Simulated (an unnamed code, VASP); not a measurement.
One calculation of Fe, two programs

```
Fe
1.0
     0.00000    2.31290    2.31290
     2.31290    0.00000    2.31290
     2.31290    2.31290    0.00000
Fe
2
Direct
  0.12500 0.12500 0.12500
  0.87500 0.87500 0.87500
```

Alike in both runs: task single point; functional LDA; k mesh 13 × 13 × 13; occupations fermi-dirac, width 0.1 eV; no spin polarisation.

```csv
,VASP,unnamed code
version,VASP 6.6.1,unnamed code
potentials or method,"VASP PAW LDA potentials, release 64 (Fe_sv), cutoff 600 eV","plane waves (420 eV) with PAW, scalar-relativistic"
valence electrons in the cell,32,32
```

|  | VASP | unnamed code | unnamed code less VASP |
| --- | --- | --- | --- |
| pressure (GPa) | 16.2 | 18.9 | +2.68 |

LDA's correlation is that of Perdew and Zunger in VASP and of Perdew and Wang (1992) in the unnamed code.

Cost of the runs:

|  | VASP | unnamed code |
| --- | --- | --- |
| wall time | not given | 1.3 s |
| run on | 1 core | 2 threads |
| processor | Intel Xeon Platinum 8559C (Emerald Rapids) | Arm Neoverse V1 |
| launch command | `mpirun -np 1 vasp_std > vasp.out` | not recorded |

Each time is that of a single run on a host shared with other jobs, which can slow it. A run may also have computed things that aren't shown. The unnamed code was a development build.
